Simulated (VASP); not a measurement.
Set up this calculation in VASP 6.6.1, as the native input.

```yaml
Task: single point
Functional: PBE
Potentials_or_basis: VASP PAW PBE potentials, release 64 (Pm, S)
Cutoff: 600 eV
k_mesh: 8 × 8 × 8
Occupations: fermi-dirac, width 0.05 eV
Spin: collinear spin, ferromagnetic start
Starting_moments: "[4.0, 0.0] μB"
Dipole_correction: no
Further_INCAR_settings: ALGO = Normal; EDIFF = 1e-06; NBANDS = 22
```

The structure of PmS lies in POSCAR:

```
PmS
1.0
    0.0000000000      3.0811515100      3.0811515100
    3.0811515100      0.0000000000      3.0811515100
    3.0811515100      3.0811515100      0.0000000000
Pm S
1 1
Direct
    0.0000000000      0.0000000000      0.0000000000
    0.2500000000      0.2500000000      0.2500000000
```

These files were run (other wordings do the same):

INCAR

```
PREC     = Accurate       # precision mode
ENCUT    = 600            # plane-wave cutoff, eV
EDIFF    = 1E-6           # SCF threshold, eV
ISMEAR   = -1             # smearing method
SIGMA    = 0.05           # smearing width, eV
LREAL    = F              # projectors in reciprocal space
LASPH    = T              # aspherical terms in the spheres
NELM     = 200            # most SCF steps
ALGO     = Normal         # electronic algorithm
ISIF     = 2              # what is computed and relaxed
LWAVE    = F              # write WAVECAR
LCHARG   = T              # write CHGCAR
ISPIN    = 2              # spin polarisation
MAGMOM   = 4 0            # initial moments
LORBIT   = 11             # projections on sites
LMAXMIX  = 6              # l up to which the mixer works
GGA      = PE             # functional
LELF     = T              # ELF
LVHAR    = T            
NBANDS   = 22             # bands
GGA_COMPAT= F
```

KPOINTS

```
regular mesh
0
Gamma
  8 8 8
```

Potentials or basis: VASP PAW PBE potentials, release 64 (Pm, S).

Launch:

```sh
$ cat potpaw_PBE.64/Pm/POTCAR potpaw_PBE.64/S/POTCAR > POTCAR
$ mpirun -np 1 vasp_std > vasp.out
```

Results of the run:

```yaml
Pressure: 7.2 GPa
Band_gap_on_the_k_mesh: zero (filled and empty bands overlap)
Net_moment: 5.00 μB per cell
Site_moments: Pm +4.50; S -0.06 μB
Valence_electrons_inside_the_program's_atomic_spheres: Pm 12.47; S 3.83
```

Caveat: the magnetic or orbital state may not be the lowest; the cell stands under pressure; spin-orbit coupling is left out, which moves the levels of the heavy elements; semilocal functionals describe open f shells poorly, which spoils levels, moments and volumes.

Wall time 2.2 min on 1 thread of Intel(R) Xeon(R) Processor (Emerald Rapids), with other jobs on the host, peak memory 0.29 GiB.
